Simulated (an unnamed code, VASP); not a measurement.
**HfSc2O3 in VASP and in the unnamed code**

```
Hf Sc O
1.0
     4.19406    0.00000    0.00000
    -2.09703    3.63216    0.00000
     0.00000    0.00000    6.41475
Hf Sc O
1 2 3
Direct
  0.00000 0.00000 0.00000
  0.33333 0.66667 0.50000
  0.66667 0.33333 0.50000
  0.50000 0.00000 0.00000
  0.00000 0.50000 0.00000
  0.50000 0.50000 0.00000
```

Alike in both runs: task relaxation of cell and atoms; functional PBE; k mesh 6 × 6 × 4; occupations gaussian, width 0.1 eV; no spin polarisation.

|  | VASP | unnamed code |
| --- | --- | --- |
| version | VASP 6.6.1 | unnamed code |
| potentials or method | VASP PAW PBE potentials, release 64 (Hf_pv, Sc_sv, O), cutoff 600 eV | scalar-relativistic, plane waves, PAW |
| valence electrons in the cell | 50 | 66 |

The unnamed code gave:

| Quantity | Value |
| --- | --- |
| gap on the k mesh at the Fermi level, each at its own relaxed structure (eV) | none |
| relaxed volume (Å³/atom) | 12.13 |
| relaxed cell length with the largest relative difference (Å) | 5.194 |

**Question.** What did VASP give for the same quantities?

**Answer.** gap on the k mesh at the Fermi level, each at its own relaxed structure (eV): none; relaxed volume (Å³/atom): 12.02; relaxed cell length with the largest relative difference (Å): 5.156.

A gap of «none» marks a metal or a gap that the smearing closes. VASP's potentials hold 50 valence electrons a cell and the unnamed code's 66, so a difference there can come from the potentials and not from the codes.

Spin-orbit coupling is off throughout. Noted on VASP's run: the volume moved by over 15 %.

Run times:

- unnamed code: 224 s of wall time on 1 thread of an Intel Xeon at 2.5 GHz (Skylake/Cascade Lake), started by `dft run input.yaml --threads 1 --pin off --max-ram 2560MiB --backend cpu --events-out ev --progress --plain --runs-dir out`.

Each run was timed once on a host shared with other jobs, which can slow it. The unnamed code's time covers its whole relaxation, of 21 steps. The unnamed code was a development build. These times show the scale of the cost.
